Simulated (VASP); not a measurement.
# Ba2C (Fm-3m) in VASP: single point with PBE

Aim: the single point of Ba2C with PBE.

All numbers are computed with VASP 6.6.1; they aren't measurements. Logs are shortened: lines on timing, memory, paths and dates and some standing lists are left out, and cuts for length are marked.

### Step 1. The cell of the first run

It takes space group Fm-3m (No. 225, cubic). Conventional cell: a = 7.013 Å, b = 7.013 Å, c = 7.013 Å, α = 90.00°, β = 90.00°, γ = 90.00°. Within 4.0 Å of C (site symmetry m-3m) lie 8 Ba at 3.04 Å. Ba (site symmetry -43m) has 4 C at 3.04 Å and 6 Ba at 3.51 Å within 4.0 Å.

### Step 2. Single point, PBE

INCAR

```
SYSTEM = Ba2C
PREC = Accurate ; ENCUT = 600
EDIFF = 1E-6 ; ISMEAR = -1
SIGMA = 0.02 ; LREAL = .FALSE.
LASPH = .TRUE. ; NELM = 120
ALGO = Normal ; ISIF = 2
LWAVE = .FALSE. ; LCHARG = .FALSE.
GGA = PE ; NBANDS = 19
GGA_COMPAT = .FALSE.
```

KPOINTS

```
Automatic mesh
0
G
  6 6 6
  0 0 0
```

POSCAR

```
Ba2C
1.0
    0.0000000000      3.5066490148      3.5066490148
    3.5066490148      0.0000000000      3.5066490148
    3.5066490148      3.5066490148      0.0000000000
C Ba
1 2
Direct
    0.0000000000      0.0000000000      0.0000000000
    0.2500000000      0.2500000000      0.2500000000
    0.7500000000      0.7500000000      0.7500000000
```

Potentials or basis: VASP PAW PBE potentials, release 64 (C, Ba_sv).

Command:

```
$ cat potpaw_PBE.64/C/POTCAR potpaw_PBE.64/Ba_sv/POTCAR > POTCAR
$ mpirun -np 1 vasp_std > vasp.out
```

OUTCAR:

```text
SYSTEM = Ba2C
   PREC = Accurate
   ENCUT = 600
   EDIFF = 1E-6
   ISMEAR = -1
   LREAL = .FALSE.
   LASPH = .TRUE.
   NELM = 120
   ISIF = 2
   GGA = PE

 ion  position               nearest neighbor table
   1  0.000  0.000  0.000-   3 3.04   3 3.04   3 3.04   2 3.04   2 3.04   2 3.04   3 3.04   2 3.04

   2  0.250  0.250  0.250-   1 3.04   1 3.04   1 3.04   1 3.04   3 3.51   3 3.51   3 3.51   3 3.51
                             3 3.51   3 3.51
   3  0.750  0.750  0.750-   1 3.04   1 3.04   1 3.04   1 3.04   2 3.51   2 3.51   2 3.51   2 3.51
                             2 3.51   2 3.51

  LATTYP: Found a face centered cubic cell.
 ALAT       =     7.0132980296

  Lattice vectors:

 A1 = (   0.0000000000,   3.5066490148,   3.5066490148)
 A2 = (   3.5066490148,   0.0000000000,   3.5066490148)
 A3 = (   3.5066490148,   3.5066490148,   0.0000000000)

Analysis of symmetry for initial positions (statically):
=====================================================================
 Subroutine PRICEL returns:
 Original cell was already a primitive cell.

 Routine SETGRP: Setting up the symmetry group for a
 face centered cubic supercell.

 Subroutine GETGRP returns: Found 48 space group operations
 (whereof 48 operations were pure point group operations)
 out of a pool of 48 trial point group operations.

The static configuration has the point symmetry O_h .

Analysis of symmetry for dynamics (positions and initial velocities):
=====================================================================
 Subroutine PRICEL returns:
 Original cell was already a primitive cell.

 Routine SETGRP: Setting up the symmetry group for a
 face centered cubic supercell.

 Subroutine GETGRP returns: Found 48 space group operations
 (whereof 48 operations were pure point group operations)
 out of a pool of 48 trial point group operations.

The dynamic configuration has the point symmetry O_h .

 Subroutine INISYM returns: Found 48 space group operations
 (whereof 48 operations are pure point group operations),
 and found     1 'primitive' translations

----------------------------------------------------------------------------------------

                                     Primitive cell

  volume of cell :      86.2396

  direct lattice vectors                    reciprocal lattice vectors
     0.000000000  3.506649015  3.506649015    -0.142586269  0.142586269  0.142586269
     3.506649015  0.000000000  3.506649015     0.142586269 -0.142586269  0.142586269
     3.506649015  3.506649015  0.000000000     0.142586269  0.142586269 -0.142586269

  length of vectors
     4.959150595  4.959150595  4.959150595     0.246966663  0.246966663  0.246966663

  position of ions in fractional coordinates (direct lattice)
     0.000000000  0.000000000  0.000000000
     0.250000000  0.250000000  0.250000000
     0.750000000  0.750000000  0.750000000

  ion indices of the primitive-cell ions
   primitive index   ion index
                 1           1
                 2           2
                 3           3

----------------------------------------------------------------------------------------

 KPOINTS: Automatic mesh

Automatic generation of k-mesh.
 Grid dimensions read from file:
 generate k-points for:    6    6    6

 Generating k-lattice:

  Cartesian coordinates                     Fractional coordinates (reciprocal lattice)
    -0.023764378  0.023764378  0.023764378     0.166666667  0.000000000  0.000000000
     0.023764378 -0.023764378  0.023764378     0.000000000  0.166666667  0.000000000
     0.023764378  0.023764378 -0.023764378     0.000000000  0.000000000  0.166666667

  Length of vectors
     0.041161110  0.041161110  0.041161110

  Shift w.r.t. Gamma in fractional coordinates (k-lattice)
     0.000000000  0.000000000  0.000000000

 Subroutine IBZKPT returns following result:
 ===========================================

 Found     16 irreducible k-points:

 Following reciprocal coordinates:
            Coordinates               Weight
  0.000000  0.000000  0.000000      1.000000
  0.166667  0.000000  0.000000      8.000000
  0.333333  0.000000  0.000000      8.000000
  0.500000  0.000000  0.000000      4.000000
  0.166667  0.166667  0.000000      6.000000
  0.333333  0.166667  0.000000     24.000000
[... 8 lines left out ...]
 -0.333333  0.333333  0.166667     24.000000
 -0.333333  0.500000  0.166667     12.000000
   k-points           NKPTS =     16   k-points in BZ     NKDIM =     16   number of bands    NBANDS=     19
   number of dos      NEDOS =    301   number of ions     NIONS =      3
   total plane-waves  NPLWV =  64000
   dimension x,y,z NGX =    40 NGY =   40 NGZ =   40
   dimension x,y,z NGXF=    80 NGYF=   80 NGZF=   80
   ions per type =               1   2
   NGX,Y,Z   is equivalent  to a cutoff of  13.41, 13.41, 13.41 a.u.
   NGXF,Y,Z  is equivalent  to a cutoff of  26.82, 26.82, 26.82 a.u.
 SYSTEM =  Ba2C
   PREC   = accura    normal or accurate (medium, high low for compatibility)
   ISTART =      0    job   : 0-new  1-cont  2-samecut
   ICHARG =      2    charge: 1-file 2-atom 10-const
   ISPIN  =      1    spin polarized calculation?
   LNONCOLLINEAR =      F non collinear calculations
   LSORBIT =      F    spin-orbit coupling
   LASPH  =      T    aspherical Exc in radial PAW
   ENCUT  =  600.0 eV  44.10 Ry    6.64 a.u.   9.90  9.90  9.90*2*pi/ulx,y,z
   NELM   =    120;   NELMIN=  2; NELMDL= -5     # of ELM steps
   EDIFF  = 0.1E-05   stopping-criterion for ELM
   LREAL  =      F    real-space projection
   EDIFFG = 0.1E-04   stopping-criterion for IOM
   NSW    =      0    number of steps for IOM
   IBRION =     -1    ionic relax: 0-MD 1-quasi-New 2-CG
   NFREE  =      0    steps in history (QN), initial steepest desc. (CG)
   ISIF   =      2    stress and relaxation
   ISYM   =      2    0-nonsym 1-usesym 2-fastsym
   POTIM  = 0.5000    time-step for ionic-motion
   TEBEG  =    0.0;   TEEND  =   0.0 temperature during run
   PSTRESS=    0.0 pullay stress
   NELECT =      24.0000    total number of electrons
   NUPDOWN=      -1.0000    fix difference up-down
   EMIN   =  10.00;   EMAX   =-10.00  energy-range for DOS
   EFERMI =   0.00;   METHOD = LEGACY
   ISMEAR =    -1;   SIGMA  =   0.02  broadening in eV -4-tet -1-fermi 0-gaus
   EFERMI_NEDOS =   21; number of points for ismear=-14 and -15
   IALGO  =     38    algorithm
   IMIX   =      4    mixing-type and parameters
     AMIX     =   0.40;   BMIX     =  1.00
     AMIX_MAG =   1.60;   BMIX_MAG =  1.00
  volume/ion in A,a.u.               =      28.75       193.99
  Fermi-wavevector in a.u.,A,eV,Ry     =   1.068832  2.019800 15.543333  1.142403
  Thomas-Fermi vector in A             =   2.204493
   LORBIT       =      0    0 simple, 1 ext, 2 COOP (PROOUT), +10 PAW based schemes
   GGA     = PE    functional components
   LHFCALC =     F    Hartree Fock is set to
   AEXX    =    0.0000 exact exchange contribution
   IVDW    =     0    specifies the selected vdW correction
   LEPSILON=     F    determine dielectric tensor
   LRPA    =     F    only Hartree local field effects (RPA)
 non-spin polarized calculation
  energy-cutoff  :      600.00
  volume of cell :       86.24
 maximum number of plane-waves:      2899
   NGX = 19   NGY = 19   NGZ = 19

 number of electron      23.9999999 magnetization

 Free energy of the ion-electron system (eV)
  ---------------------------------------------------
  ext. energy  EPLUGINS =         0.00000000
  ---------------------------------------------------
  free energy    TOTEN  =       -10.78851349 eV

  energy without entropy =      -10.78710729  energy(sigma->0) =      -10.78781039

 E-fermi :   3.2837     XC(G=0):  -9.2598

 val. band max:        3.1739709021   @ k =   0.5000   0.3333   0.0000
 cond. band min:       3.3049556752   @ k =  -0.3333   0.3333   0.0000
 fundamental gap:      0.1309847730
 Fermi energy:         3.2837322459

 k-point     1 :       0.0000    0.0000    0.0000
  band No.  band energies     occupation
      1     -24.9659      2.00000
      2     -24.3271      2.00000
      3     -10.4945      2.00000
      4     -10.4945      2.00000
      5     -10.4945      2.00000
      6      -9.2768      2.00000
[... 11 lines left out ...]
     18       7.8289      0.00000
     19      10.6591      0.00000

 k-point     2 :       0.1667    0.0000    0.0000
  band No.  band energies     occupation
      1     -24.9228      2.00000
      2     -24.3695      2.00000
      3     -10.4636      2.00000
      4     -10.4354      2.00000
      5     -10.4354      2.00000
      6      -9.4686      2.00000
[... 11 lines left out ...]
     18       7.6448      0.00000
     19      10.3964      0.00000

 k-point     3 :       0.3333    0.0000    0.0000
  band No.  band energies     occupation
      1     -24.8053      2.00000
      2     -24.4858      2.00000
      3     -10.3706      2.00000
      4     -10.2607      2.00000
      5     -10.2607      2.00000
      6      -9.8425      2.00000
[... 11 lines left out ...]
     18       7.0348      0.00000
     19       9.0931      0.00000

 k-point     4 :       0.5000    0.0000    0.0000
  band No.  band energies     occupation
      1     -24.6455      2.00000
      2     -24.6450      2.00000
      3     -10.2472      2.00000
      4     -10.0911      2.00000
      5      -9.9995      2.00000
      6      -9.9995      2.00000
[... 11 lines left out ...]
     18       7.2901      0.00000
     19       7.2901      0.00000

 k-point     5 :       0.1667    0.1667    0.0000
  band No.  band energies     occupation
      1     -24.9118      2.00000
      2     -24.3793      2.00000
      3     -10.5764      2.00000
      4     -10.5764      2.00000
      5     -10.1353      2.00000
      6      -9.8681      2.00000
[... 11 lines left out ...]
     18       7.2833      0.00000
     19       9.6772      0.00000

 k-point     6 :       0.3333    0.1667    0.0000
  band No.  band energies     occupation
      1     -24.8284      2.00000
      2     -24.4595      2.00000
      3     -10.6038      2.00000
      4     -10.5720      2.00000
      5     -10.3304      2.00000
      6      -9.7878      2.00000
[... 11 lines left out ...]
     18       7.7540      0.00000
     19       7.8822      0.00000

 k-point     7 :       0.5000    0.1667    0.0000
  band No.  band energies     occupation
      1     -24.6962      2.00000
      2     -24.5898      2.00000
      3     -10.6741      2.00000
      4     -10.4835      2.00000
      5     -10.4071      2.00000
      6      -9.6192      2.00000
[... 11 lines left out ...]
     18       7.9304      0.00000
     19       8.2623      0.00000

 k-point     8 :      -0.3333    0.1667    0.0000
  band No.  band energies     occupation
      1     -24.7359      2.00000
      2     -24.5513      2.00000
      3     -10.7624      2.00000
      4     -10.2543      2.00000
      5     -10.1011      2.00000
      6      -9.9461      2.00000
[... 11 lines left out ...]
     18       7.8226      0.00000
     19       7.9639      0.00000

 k-point     9 :      -0.1667    0.1667    0.0000
  band No.  band energies     occupation
      1     -24.8582      2.00000
      2     -24.4322      2.00000
      3     -10.6702      2.00000
      4     -10.2377      2.00000
      5     -10.1837      2.00000
      6      -9.8642      2.00000
[... 11 lines left out ...]
     18       7.9838      0.00000
     19       9.2393      0.00000

 k-point    10 :       0.3333    0.3333    0.0000
  band No.  band energies     occupation
      1     -24.8000      2.00000
      2     -24.4808      2.00000
      3     -10.8300      2.00000
      4     -10.7320      2.00000
      5     -10.7320      2.00000
      6      -9.3369      2.00000
[... 11 lines left out ...]
     18       6.7658      0.00000
     19       8.5376      0.00000

 k-point    11 :       0.5000    0.3333    0.0000
  band No.  band energies     occupation
      1     -24.7304      2.00000
      2     -24.5465      2.00000
      3     -11.0896      2.00000
      4     -10.7291      2.00000
      5     -10.7012      2.00000
      6      -9.2206      2.00000
[... 11 lines left out ...]
     18       7.8972      0.00000
     19       8.5241      0.00000

 k-point    12 :      -0.3333    0.3333    0.0000
  band No.  band energies     occupation
      1     -24.6403      2.00000
      2     -24.6398      2.00000
      3     -11.0567      2.00000
      4     -10.5759      2.00000
      5     -10.4771      2.00000
      6      -9.5406      2.00000
[... 11 lines left out ...]
     18       7.5273      0.00000
     19       8.3558      0.00000

 k-point    13 :       0.5000    0.5000    0.0000
  band No.  band energies     occupation
      1     -24.7422      2.00000
      2     -24.5301      2.00000
      3     -11.2438      2.00000
      4     -10.8061      2.00000
      5     -10.8061      2.00000
      6      -9.0649      2.00000
[... 11 lines left out ...]
     18       7.7026      0.00000
     19       7.8404      0.00000

 k-point    14 :       0.5000    0.3333    0.1667
  band No.  band energies     occupation
      1     -24.7478      2.00000
      2     -24.5349      2.00000
      3     -10.8635      2.00000
      4     -10.7163      2.00000
      5     -10.3558      2.00000
      6      -9.6383      2.00000
[... 11 lines left out ...]
     18       7.8738      0.00000
     19       8.3573      0.00000

 k-point    15 :      -0.3333    0.3333    0.1667
  band No.  band energies     occupation
      1     -24.6401      2.00000
      2     -24.6400      2.00000
      3     -10.9742      2.00000
      4     -10.8455      2.00000
      5     -10.0228      2.00000
      6     -10.0170      2.00000
[... 11 lines left out ...]
     18       7.5670      0.00000
     19       8.4099      0.00000

 k-point    16 :      -0.3333    0.5000    0.1667
  band No.  band energies     occupation
      1     -24.6908      2.00000
      2     -24.5848      2.00000
      3     -11.1565      2.00000
      4     -10.9091      2.00000
      5     -10.4240      2.00000
      6      -9.5636      2.00000
[... 11 lines left out ...]
     18       7.5506      0.00000
     19       8.4165      0.00000

------------------------ aborting loop because EDIFF is reached ----------------------------------------

  FORCE on cell =-STRESS in cart. coord.  units (eV):
  Direction    XX          YY          ZZ          XY          YZ          ZX
  --------------------------------------------------------------------------------------
  -------------------------------------------------------------------------------------
  Total        0.8554662      0.8554662      0.8554662     -0.0000000      0.0000000     -0.0000000
  in kB       15.8930239     15.8930239     15.8930239     -0.0000000      0.0000000     -0.0000000
  external PRESSURE =      15.8930239 kB  Pullay stress =       0.0000000 kB

 VOLUME and BASIS-vectors are now :
 -----------------------------------------------------------------------------
  energy-cutoff  :      600.00
  volume of cell :       86.24
      direct lattice vectors                 reciprocal lattice vectors
     0.000000000  3.506649015  3.506649015    -0.142586269  0.142586269  0.142586269
     3.506649015  0.000000000  3.506649015     0.142586269 -0.142586269  0.142586269
     3.506649015  3.506649015  0.000000000     0.142586269  0.142586269 -0.142586269

 POSITION                                       TOTAL-FORCE (eV/Angst)
 -----------------------------------------------------------------------------------
      0.00000      0.00000      0.00000         0.000000     -0.000000      0.000000
      1.75332      1.75332      1.75332        -0.000000     -0.000000      0.000000
      5.25997      5.25997      5.25997         0.000000      0.000000     -0.000000
 -----------------------------------------------------------------------------------
    total drift:                                0.000000     -0.000000      0.000000

  FREE ENERGIE OF THE ION-ELECTRON SYSTEM (eV)
  ---------------------------------------------------
  free  energy   TOTEN  =       -10.7885134895 eV

  energy  without entropy=      -10.7871072888  energy(sigma->0) =      -10.78781039
```

Run time: 39 s. Hardware: 1 thread of Intel Xeon 8481C, shared host; peak memory 0.24 GiB.

What came out:

```yaml
Free_energy: -10.7885 eV
Pressure: 1.6 GPa
Band_gap_on_the_k_mesh: zero (bands 12 and 13 overlap by 0.10 eV)
```

Levels at points of the mesh, in eV from the Fermi level:
| k point | band 8 | band 9 | band 10 | band 11 | band 12 | band 13 | band 14 | band 15 | band 16 | band 17 |
| --- | --- | --- | --- | --- | --- | --- | --- | --- | --- | --- |
| (0.00, 0.00, 0.00) | -12.56 | -8.07 | -1.88 | -1.88 | -1.88 | 0.17 | 0.29 | 0.29 | 4.55 | 4.55 |
| (0.50, 0.00, 0.00) | -13.26 | -7.50 | -0.69 | -0.69 | -0.67 | 1.31 | 2.32 | 2.32 | 3.98 | 3.98 |
| (0.50, 0.50, 0.00) | -12.17 | -7.60 | -1.59 | -0.16 | 0.12 | 0.12 | 1.21 | 1.77 | 4.37 | 4.42 |

Caveat: the structure was generated, so it needn't be the stable form of Ba2C; spin-orbit coupling is left out, which moves the levels of the heavy elements.

The gap in the log of VASP goes by the Fermi energy; the results here count the filled bands.